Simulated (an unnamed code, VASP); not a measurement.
# ZrO2 in VASP and in the unnamed code

```
Zr O
1.0
     0.00000    2.44293    2.44293
     2.44293    0.00000    2.44293
     2.44293    2.44293    0.00000
Zr O
1 2
Direct
  0.00000 0.00000 0.00000
  0.25000 0.25000 0.25000
  0.75000 0.75000 0.75000
```

Change from the starting cell: hydrostatic strain -4.0%.

Alike in both runs: task single point; functional r2SCAN; k mesh 8 × 8 × 8; non-collinear spin, spin-orbit coupling.

|  | VASP | unnamed code |
| --- | --- | --- |
| version | VASP 6.6.1 | unnamed code |
| potentials or method | VASP PAW PBE potentials, release 64 (Zr_sv, O) | plane waves, PAW |
| plane-wave cutoff (eV) | 660 | 500 |
| occupations | gaussian, width 0.01 eV | fixed |
| valence electrons in the cell | 24 | 24 |

```csv
,VASP,unnamed code,unnamed code less VASP
pressure (GPa),40.8,40.5,-0.32
```

VASP's potentials were made for PBE, not for r2SCAN. Both programs put the cell under a high pressure, so it lies far from rest at this level.

Cost of the runs:

- unnamed code: 3.7 s of wall time on 1 NVIDIA H100 GPU, with 2 threads of an AMD EPYC 7R13 (Zen 3).

Each time is that of a single run on a host shared with other jobs, which can slow it. A time includes anything else that the run computed. The unnamed code was a development build.
